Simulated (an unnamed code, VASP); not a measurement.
## CaSe in VASP and in the unnamed code

```xyz
2
Lattice="0.0000 2.9675 2.8649 2.9675 0.0000 2.8649 2.9675 2.9675 0.0000" Properties=species:S:1:pos:R:3 pbc="T T T"
Ca    0.0000    0.0000    0.0000
Se    2.9675    2.9675    2.8649
```

Change from the starting cell: uniaxial_z strain -3.5%.

Alike in both runs: task single point; functional HSE06; k mesh 6 × 6 × 6; no spin polarisation.

```csv
,VASP,unnamed code
version,VASP 6.6.1,unnamed code
potentials or method,"VASP PAW PBE potentials, release 64 (Ca_sv, Se)","plane waves, PAW"
plane-wave cutoff (eV),520,420
occupations,"gaussian, width 0.01 eV",fixed
valence electrons in the cell,16,26
```

```tsv
	VASP	unnamed code	unnamed code less VASP
gap on the k mesh at the Fermi level (eV)	2.89	2.88	-0.007
pressure (GPa)	2.4	2.3	-0.08
traceless stress, the component that is largest in VASP (GPa)	2.81	2.78	-0.028
```

VASP's potentials hold 16 valence electrons a cell and the unnamed code's 26, so a difference there can come from the potentials and not from the codes. The unnamed code's warnings: stress exchange threshold loose, stress scf threshold loose.
